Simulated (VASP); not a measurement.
A run of VASP 6.6.1 is set up as follows.

INCAR

```
PREC     = Accurate       # precision mode
ENCUT    = 500            # plane-wave cutoff, eV
EDIFF    = 1E-6           # SCF threshold, eV
ISMEAR   = 0              # smearing method
SIGMA    = 0.05           # smearing width, eV
LREAL    = F              # projectors in reciprocal space
LASPH    = T              # aspherical terms in the spheres
NELM     = 200            # most SCF steps
ALGO     = Normal         # electronic algorithm
ISIF     = 2              # what is computed and relaxed
LWAVE    = F              # write WAVECAR
LCHARG   = F              # write CHGCAR
GGA      = PE             # functional
NBANDS   = 19             # bands
GGA_COMPAT= F            
LMAXMIX  = 6              # l up to which the mixer works
```

The input KPOINTS:

```
Automatic mesh
0
Gamma
  6 6 6
```

Contents of POSCAR:

```
ThTe2
1.0
    0.0000000000      3.7733489840      3.7733489840
    3.7733489840      0.0000000000      3.7733489840
    3.7733489840      3.7733489840      0.0000000000
Th Te
1 2
Direct
    0.0000000000      0.0000000000      0.0000000000
    0.2500000000      0.2500000000      0.2500000000
    0.7500000000      0.7500000000      0.7500000000
```

Potentials or basis: VASP PAW PBE potentials, release 64 (Th, Te).

The run is started by

```console
$ cat potpaw_PBE.64/Th/POTCAR potpaw_PBE.64/Te/POTCAR > POTCAR
$ mpirun -np 1 vasp_std > vasp.out
```

Task: Predict the pressure.

Result: 0.0 GPa.

Task: What does it give for the band gap on the k mesh?

Result: 0.83 eV.

Caveat: spin-orbit coupling is left out, which moves the levels of the heavy elements. A k mesh can miss the band edges.

Time and hardware: the PBE single point behind this (3 atoms in its input) took 22 s of wall time on one MPI rank of Intel Xeon 6975P-C (Granite Rapids). The host was shared with other jobs, which can slow a run.
